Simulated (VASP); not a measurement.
**NaGeS3: single point with PBEsol**

NaGeS3:

```
Na Ge S
1.0
     4.74898    0.00000    0.00000
     0.00000    4.74898    0.00000
     0.00000    0.00000    4.74898
Na Ge S
1 1 3
Cartesian
  0.0000 0.0000 0.0000
  2.3745 2.3745 2.3745
  2.3745 2.3745 0.0000
  0.0000 2.3745 2.3745
  2.3745 0.0000 2.3745
```

| Item | Value |
| --- | --- |
| Program | VASP 6.6.1 |
| Task | single point |
| Functional | PBEsol |
| Potentials or basis | VASP PAW PBE potentials, release 64 (Na_pv, Ge_d, S) |
| Cutoff | 500 eV |
| k mesh | 5 × 5 × 5 |
| Occupations | methfessel-paxton, width 0.1 eV |
| Spin | no spin polarisation |

```json
{"Pressure": "-0.6 GPa", "Band gap on the k mesh": "zero (an odd number of electrons rules out a gap without spin polarisation)"}
```

Levels at points of the mesh, in eV from the Fermi level:
| k point | band 18 | band 19 | band 20 | band 21 | band 22 | band 23 |
| --- | --- | --- | --- | --- | --- | --- |
| (0.00, 0.00, 0.00) | -0.49 | -0.31 | -0.31 | -0.31 | 3.84 | 6.05 |

It took 23 s on 1 thread of Intel Xeon 8481C, with other jobs on the host, peak memory 0.21 GiB.

Caveat: the PAW data sets were made with another functional, which shifts forces and pressure a little; an odd number of electrons without spin polarisation forces a metal; a magnetic or distorted state may lie lower.
